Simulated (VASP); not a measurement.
# RbBr (Pm-3m) in VASP: a series of runs

RbBr is run at these levels: PBEsol; tasks: elastic constants.

Program: VASP 6.6.1. These are calculated values, not measurements. Logs are shortened: lines on timing, memory, paths and dates and some standing lists are left out, and cuts for length are marked.

## (1) The cell of the first run

It takes space group Pm-3m (No. 221, cubic). The conventional cell has a = 3.774 Å, b = 3.774 Å, c = 3.774 Å, α = 90.00°, β = 90.00°, γ = 90.00°. Within 4.3 Å of Rb (site symmetry m-3m) lie 8 Br at 3.27 Å and 6 Rb at 3.77 Å. Within 4.3 Å of Br (site symmetry m-3m) lie 8 Rb at 3.27 Å and 6 Br at 3.77 Å.

## (2) Elastic constants, PBEsol

File INCAR:

```
SYSTEM = RbBr
ALGO = Normal
EDIFF = 1E-8
ENCUT = 600
GGA = PS
IBRION = 6
ISIF = 3
ISMEAR = 0
LASPH = .TRUE.
LCHARG = .FALSE.
LREAL = .FALSE.
LWAVE = .FALSE.
NELM = 60
NFREE = 2
NSW = 1
POTIM = 0.015
PREC = Accurate
SIGMA = 0.01
```

File KPOINTS:

```
k-points
0
G
  6 6 6
  0 0 0
```

File POSCAR:

```
RbBr
1.0
    3.7737698463      0.0000000000      0.0000000000
    0.0000000000      3.7737698463      0.0000000000
    0.0000000000      0.0000000000      3.7737698463
Rb Br
1 1
Direct
    0.0000000000      0.0000000000      0.0000000000
    0.5000000000      0.5000000000      0.5000000000
```

Potentials or basis: VASP PAW PBE potentials, release 64 (Rb_sv, Br).

Launch:

```bash
$ cat potpaw_PBE.64/Rb_sv/POTCAR potpaw_PBE.64/Br/POTCAR > POTCAR
$ mpirun -np 1 vasp_std > vasp.out
```

OUTCAR:

```text
SYSTEM = RbBr
   EDIFF = 1E-8
   ENCUT = 600
   GGA = PS
   IBRION = 6
   ISIF = 3
   ISMEAR = 0
   LASPH = .TRUE.
   LREAL = .FALSE.
   NELM = 60
   NFREE = 2
   NSW = 1
   POTIM = 0.015
   PREC = Accurate

 ion  position               nearest neighbor table
   1  0.000  0.000  0.000-   2 3.27   2 3.27   2 3.27   2 3.27   2 3.27   2 3.27   2 3.27   2 3.27

   2  0.500  0.500  0.500-   1 3.27   1 3.27   1 3.27   1 3.27   1 3.27   1 3.27   1 3.27   1 3.27

  LATTYP: Found a simple cubic cell.
 ALAT       =     3.7737698463

  Lattice vectors:

 A1 = (   3.7737698463,   0.0000000000,   0.0000000000)
 A2 = (   0.0000000000,   3.7737698463,   0.0000000000)
 A3 = (   0.0000000000,   0.0000000000,   3.7737698463)

Analysis of symmetry for initial positions (statically):
=====================================================================
 Subroutine PRICEL returns:
 Original cell was already a primitive cell.

 Routine SETGRP: Setting up the symmetry group for a
 simple cubic supercell.

 Subroutine GETGRP returns: Found 48 space group operations
 (whereof 48 operations were pure point group operations)
 out of a pool of 48 trial point group operations.

The static configuration has the point symmetry O_h .

Analysis of symmetry for dynamics (positions and initial velocities):
=====================================================================
 Subroutine PRICEL returns:
 Original cell was already a primitive cell.

 Routine SETGRP: Setting up the symmetry group for a
 simple cubic supercell.

 Subroutine GETGRP returns: Found 48 space group operations
 (whereof 48 operations were pure point group operations)
 out of a pool of 48 trial point group operations.

The dynamic configuration has the point symmetry O_h .

 Subroutine INISYM returns: Found 48 space group operations
 (whereof 48 operations are pure point group operations),
[... 688 lines left out ...]
      3      -8.1522      2.00000
      4      -7.8975      2.00000
      5      -7.8815      2.00000
      6      -0.3669      2.00000
      7       0.2004      2.00000
      8       0.5470      2.00000
      9       6.4672      0.00000
     10       7.1666      0.00000
     11       7.2116      0.00000
     12      10.4050      0.00000

 [... further k-points ...]

------------------------ aborting loop because EDIFF is reached ----------------------------------------

  FORCE on cell =-STRESS in cart. coord.  units (eV):
  Direction    XX          YY          ZZ          XY          YZ          ZX
  --------------------------------------------------------------------------------------
  -------------------------------------------------------------------------------------
  Total        2.3975822      2.3987648      2.3987648      0.0000000      0.0000000      0.0000000
  in kB       71.4756086     71.5108632     71.5108632      0.0000000      0.0000000      0.0000000
  external PRESSURE =      71.4991116 kB  Pullay stress =       0.0000000 kB
[... 17 lines left out ...]
  FREE ENERGIE OF THE ION-ELECTRON SYSTEM (eV)
  ---------------------------------------------------
  free  energy   TOTEN  =        -6.0530069829 eV

  energy  without entropy=       -6.0530069829  energy(sigma->0) =       -6.05300698

 INTERNAL STRAIN TENSORS FROM STRAINED CELLS
 ============================================

 INTERNAL STRAIN TENSOR FOR ION    1 for displacements in x,y,z  (eV/Angst):
          X           Y           Z          XY          YZ          ZX
  --------------------------------------------------------------------------------
  x     0.00000     0.00000     0.00000     0.00000     0.00000    -0.00000
  y     0.00000     0.00000     0.00000     0.00000     0.00000     0.00000
  z     0.00000     0.00000     0.00000     0.00000     0.00000     0.00000

 INTERNAL STRAIN TENSORS FROM DISPLACED ATOMS
 ============================================

 INTERNAL STRAIN TENSOR FOR ION    1 for displacements in x,y,z  (eV/Angst):
          X           Y           Z          XY          YZ          ZX
  --------------------------------------------------------------------------------
  x     0.00000     0.00000     0.00000     0.00000     0.00000     0.00000
  y     0.00000     0.00000     0.00000     0.00000     0.00000     0.00000
  z     0.00000     0.00000     0.00000     0.00000     0.00000     0.00000

 INTERNAL STRAIN TENSOR FOR ION    2 for displacements in x,y,z  (eV/Angst):
          X           Y           Z          XY          YZ          ZX
  --------------------------------------------------------------------------------
  x     0.00000     0.00000     0.00000     0.00000     0.00000     0.00000
  y     0.00000     0.00000     0.00000     0.00000     0.00000     0.00000
  z     0.00000     0.00000     0.00000     0.00000     0.00000     0.00000

 Eigenvectors and eigenvalues of the dynamical matrix
 ----------------------------------------------------

   1 f  =    3.978010 THz    24.994576 2PiTHz  132.692143 cm-1    16.451722 meV
             X         Y         Z           dx          dy          dz
      0.000000  0.000000  0.000000     0.695384   -0.000000    0.000000
      1.886885  1.886885  1.886885    -0.718638    0.000000    0.000000
[... 21 lines left out ...]
   6 f/i=    0.001520 THz     0.009547 2PiTHz    0.050686 cm-1     0.006284 meV
             X         Y         Z           dx          dy          dz
      0.000000  0.000000  0.000000     0.718638    0.000000   -0.000000
      1.886885  1.886885  1.886885     0.695384   -0.000000    0.000000

--------------------------------------------------------------------------------------------------------

 ELASTIC MODULI CONTR FROM IONIC RELAXATION (kBar)
 Direction    XX          YY          ZZ          XY          YZ          ZX
 --------------------------------------------------------------------------------
 XX           0.0000      0.0000      0.0000      0.0000      0.0000      0.0000
 YY           0.0000      0.0000      0.0000      0.0000      0.0000      0.0000
 ZZ           0.0000      0.0000      0.0000      0.0000      0.0000      0.0000
 XY           0.0000      0.0000      0.0000      0.0000      0.0000      0.0000
 YZ           0.0000      0.0000      0.0000      0.0000      0.0000      0.0000
 ZX           0.0000      0.0000      0.0000      0.0000      0.0000      0.0000
 --------------------------------------------------------------------------------

 TOTAL ELASTIC MODULI (kBar)
 Direction    XX          YY          ZZ          XY          YZ          ZX
 --------------------------------------------------------------------------------
 XX         673.0327    291.4676    291.4676      0.0000      0.0000      0.0000
 YY         291.4676    673.0327    291.4676     -0.0000     -0.0000     -0.0000
 ZZ         291.4676    291.4676    673.0327      0.0000     -0.0000      0.0000
 XY           0.0000     -0.0000      0.0000    281.3489      0.0000      0.0000
 YZ           0.0000     -0.0000     -0.0000      0.0000    281.3489      0.0000
 ZX           0.0000     -0.0000      0.0000      0.0000      0.0000    281.3489
 --------------------------------------------------------------------------------
```

OSZICAR:

```text
N       E                     dE             d eps       ncg     rms          rms(c)
DAV:   1     0.914074836918E+02    0.91407E+02   -0.80118E+03   480   0.135E+03
DAV:   2    -0.190961416605E+01   -0.93317E+02   -0.87987E+02   716   0.210E+02
[... 198 lines left out ...]
DAV:   2    -0.605308553508E+01   -0.24092E-02   -0.25568E-02  1104   0.920E-01    0.853E-02
DAV:   3    -0.605303496516E+01    0.50570E-04   -0.31686E-04  1356   0.117E-01    0.561E-02
DAV:   4    -0.605300488897E+01    0.30076E-04   -0.15481E-04  1088   0.789E-02    0.195E-02
DAV:   5    -0.605300683714E+01   -0.19482E-05   -0.20703E-05  1044   0.270E-02    0.513E-03
DAV:   6    -0.605300703646E+01   -0.19932E-06   -0.79189E-07  1124   0.766E-03    0.248E-03
DAV:   7    -0.605300697748E+01    0.58981E-07   -0.17271E-07  1124   0.287E-03    0.128E-03
DAV:   8    -0.605300698295E+01   -0.54695E-08   -0.54498E-08  1148   0.148E-03
  17 F= -.60530070E+01 E0= -.60530070E+01  d E =-.367334E-11
```

Run time: 8.4 min. Hardware: 1 thread of Oxide Virtual Turin-like, shared host; peak memory 0.23 GiB.

What came out:

```
Elastic constants C11, C12, C44                         : 74, 36, 28 GPa
Voigt bulk modulus                                      : 49 GPa
Highest phonon frequency at Γ, LO-TO splitting left out : 133 cm⁻¹
```

Phonon frequencies in cm⁻¹ (negative: imaginary):
```tsv
q point	frequencies
(0.000, 0.000, 0.000)	0 0 0 133 133 133
```

Elastic tensor in Voigt notation (GPa, in the Cartesian axes of the cell as first typed):
```
74 36 36  0  0  0
36 74 36  0  0  0
36 36 74  0  0  0
 0  0  0 28  0  0
 0  0  0  0 28  0
 0  0  0  0  0 28
```

Clamped-ion elastic tensor (GPa):
```
74 36 36  0  0  0
36 74 36  0  0  0
36 36 74  0  0  0
 0  0  0 28  0  0
 0  0  0  0 28  0
 0  0  0  0  0 28
```

Note on the elastic constants: the cell is under a pressure of 7.1 GPa, the mean of the first three numbers on the first "in kB" line of OUTCAR. That line isn't among those quoted here. By convention, VASP's IBRION = 6 tables give the curvature of the energy in logarithmic strain, while the moduli and stability follow from the slopes of stress against strain. In a stressed cell the two differ by the pressure in the nine constants of the upper-left block (C11, C12, …, C33). So 7.1 GPa was added to those nine, and the others, such as C44, are unchanged. That makes C11 74 GPa in place of 67, and the Voigt bulk modulus 49 GPa in place of 42. The table in the OUTCAR excerpt is as VASP printed it.

Caveat: the cell is under stress, which shifts elastic constants; the PAW data sets were made with another functional, which shifts forces and pressure a little.

## (3) Elastic constants, PBEsol

This run uses another cell than the first one, of 28.88 Å³/atom.

File INCAR:

```
ALGO = Normal
EDIFF = 1E-8
ENCUT = 600
GGA = PS
IBRION = 6
ISIF = 3
ISMEAR = 0
LASPH = T
LCHARG = F
LREAL = F
LWAVE = F
NBANDS = 15
NELM = 100
NFREE = 2
NSW = 1
POTIM = 0.015
PREC = Accurate
SIGMA = 0.01
```

File KPOINTS:

```
k-points
0
Gamma
  6 6 6
```

File POSCAR:

```
RbBr
1.0
    3.8653507160      0.0000000000      0.0000000000
    0.0000000000      3.8653507160      0.0000000000
    0.0000000000      0.0000000000      3.8653507160
Rb Br
1 1
Direct
    0.0000000000      0.0000000000      0.0000000000
    0.5000000000      0.5000000000      0.5000000000
```

Potentials or basis: VASP PAW PBE potentials, release 64 (Rb_sv, Br).

Launch:

```bash
$ cat potpaw_PBE.64/Rb_sv/POTCAR potpaw_PBE.64/Br/POTCAR > POTCAR
$ mpirun -np 1 vasp_std > vasp.out
```

OUTCAR:

```text
EDIFF = 1E-8
   ENCUT = 600
   GGA = PS
   IBRION = 6
   ISIF = 3
   ISMEAR = 0
   LASPH = T
   LREAL = F
   NELM = 100
   NFREE = 2
   NSW = 1
   POTIM = 0.015
   PREC = Accurate

 ion  position               nearest neighbor table
   1  0.000  0.000  0.000-   2 3.35   2 3.35   2 3.35   2 3.35   2 3.35   2 3.35   2 3.35   2 3.35

   2  0.500  0.500  0.500-   1 3.35   1 3.35   1 3.35   1 3.35   1 3.35   1 3.35   1 3.35   1 3.35

  LATTYP: Found a simple cubic cell.
 ALAT       =     3.8653507160

  Lattice vectors:

 A1 = (   3.8653507160,   0.0000000000,   0.0000000000)
 A2 = (   0.0000000000,   3.8653507160,   0.0000000000)
 A3 = (   0.0000000000,   0.0000000000,   3.8653507160)

Analysis of symmetry for initial positions (statically):
[... 851 lines left out ...]
  x     0.00000     0.00000     0.00000     0.00000     0.00000     0.00000
  y     0.00000     0.00000     0.00000     0.00000     0.00000     0.00000
  z     0.00000     0.00000     0.00000     0.00000     0.00000     0.00000

 INTERNAL STRAIN TENSOR FOR ION    2 for displacements in x,y,z  (eV/Angst):
          X           Y           Z          XY          YZ          ZX
  --------------------------------------------------------------------------------
  x     0.00000     0.00000     0.00000     0.00000     0.00000     0.00000
  y     0.00000     0.00000     0.00000     0.00000     0.00000     0.00000
  z     0.00000     0.00000     0.00000     0.00000     0.00000     0.00000

 Eigenvectors and eigenvalues of the dynamical matrix
 ----------------------------------------------------

   1 f  =    3.410978 THz    21.431809 2PiTHz  113.777988 cm-1    14.106666 meV
             X         Y         Z           dx          dy          dz
      0.000000  0.000000  0.000000    -0.665110    0.201064    0.000000
      1.932675  1.932675  1.932675     0.688400   -0.208104    0.000000
[... 21 lines left out ...]
   6 f/i=    0.001293 THz     0.008122 2PiTHz    0.043118 cm-1     0.005346 meV
             X         Y         Z           dx          dy          dz
      0.000000  0.000000  0.000000     0.000076    0.504576   -0.512449
      1.932675  1.932675  1.932675     0.000074    0.487506   -0.495113

--------------------------------------------------------------------------------------------------------

 ELASTIC MODULI CONTR FROM IONIC RELAXATION (kBar)
 Direction    XX          YY          ZZ          XY          YZ          ZX
 --------------------------------------------------------------------------------
 XX           0.0000      0.0000      0.0000      0.0000      0.0000      0.0000
 YY           0.0000      0.0000      0.0000      0.0000      0.0000      0.0000
 ZZ           0.0000      0.0000      0.0000      0.0000      0.0000      0.0000
 XY           0.0000      0.0000      0.0000      0.0000      0.0000      0.0000
 YZ           0.0000      0.0000      0.0000      0.0000      0.0000      0.0000
 ZX           0.0000      0.0000      0.0000      0.0000      0.0000      0.0000
 --------------------------------------------------------------------------------

 TOTAL ELASTIC MODULI (kBar)
 Direction    XX          YY          ZZ          XY          YZ          ZX
 --------------------------------------------------------------------------------
 XX         558.5109    201.7199    201.7199      0.0000     -0.0000      0.0000
 YY         201.7199    558.5109    201.7199      0.0000     -0.0000      0.0000
 ZZ         201.7199    201.7199    558.5109      0.0000     -0.0000     -0.0000
 XY           0.0000      0.0000      0.0000    196.1675      0.0000      0.0000
 YZ          -0.0000     -0.0000     -0.0000      0.0000    196.1675      0.0000
 ZX           0.0000      0.0000     -0.0000      0.0000      0.0000    196.1675
 --------------------------------------------------------------------------------
```

OSZICAR:

```text
N       E                     dE             d eps       ncg     rms          rms(c)
DAV:   1     0.817799671098E+02    0.81780E+02   -0.78057E+03   600   0.108E+03
DAV:   2    -0.136750512595E+01   -0.83147E+02   -0.77485E+02   849   0.178E+02
[... 207 lines left out ...]
DAV:   2    -0.619163212553E+01   -0.22072E-02   -0.23462E-02  1536   0.734E-01    0.839E-02
DAV:   3    -0.619158543111E+01    0.46694E-04   -0.23917E-04  1543   0.829E-02    0.546E-02
DAV:   4    -0.619156158854E+01    0.23843E-04   -0.10857E-04  1550   0.574E-02    0.183E-02
DAV:   5    -0.619156352512E+01   -0.19366E-05   -0.16100E-05  1382   0.203E-02    0.415E-03
DAV:   6    -0.619156363772E+01   -0.11259E-06   -0.69085E-07  1586   0.562E-03    0.385E-03
DAV:   7    -0.619156359876E+01    0.38958E-07   -0.67148E-08  1522   0.182E-03    0.192E-03
DAV:   8    -0.619156360163E+01   -0.28710E-08   -0.50039E-08  1487   0.118E-03
  17 F= -.61915636E+01 E0= -.61915636E+01  d E =-.437135E-15
```

stdout:

```text
POSCAR found type information on POSCAR RbBr
 POSCAR found :  2 types and       2 ions
 scaLAPACK will be used
 -----------------------------------------------------------------------------
|                                                                             |
|                                                                             |
|     You enforced a specific xc type in the INCAR file but a different       |
|     I HOPE YOU KNOW WHAT YOU ARE DOING!                                     |
|                                                                             |
[... 33 lines left out ...]
 Finite differences progress:
 bond charge predicted
 Finite differences progress:
 bond charge predicted
 Finite differences progress:
 bond charge predicted
 Finite differences progress:
 bond charge predicted
 Finite differences progress:
 bond charge predicted
 Finite differences progress:
```

Run time: 9.4 min. Hardware: 1 thread of Oxide Virtual Turin-like, shared host; peak memory 0.25 GiB.

What came out:

| Item | Value |
| --- | --- |
| Elastic constants C11, C12, C44 | 60, 24, 20 GPa |
| Voigt bulk modulus | 36 GPa |
| Highest phonon frequency at Γ, LO-TO splitting left out | 114 cm⁻¹ |

Phonon frequencies in cm⁻¹ (negative: imaginary):
| q point | frequencies |
| --- | --- |
| (0.000, 0.000, 0.000) | 0 0 0 114 114 114 |

Elastic tensor in Voigt notation (GPa, in the Cartesian axes of the cell as first typed):
```
60 24 24  0  0  0
24 60 24  0  0  0
24 24 60  0  0  0
 0  0  0 20  0  0
 0  0  0  0 20  0
 0  0  0  0  0 20
```

Clamped-ion elastic tensor (GPa):
```
60 24 24  0  0  0
24 60 24  0  0  0
24 24 60  0  0  0
 0  0  0 20  0  0
 0  0  0  0 20  0
 0  0  0  0  0 20
```

Note on the elastic constants: here the cell is under a pressure of 4.1 GPa, so 4.1 GPa was added to the nine constants of the upper-left block (C11, C12, …, C33). That makes C11 60 GPa in place of 56, and the Voigt bulk modulus 36 GPa in place of 32. The table in the OUTCAR excerpt is as VASP printed it.

Caveat: the cell is under stress, which shifts elastic constants; the PAW data sets were made with another functional, which shifts forces and pressure a little.
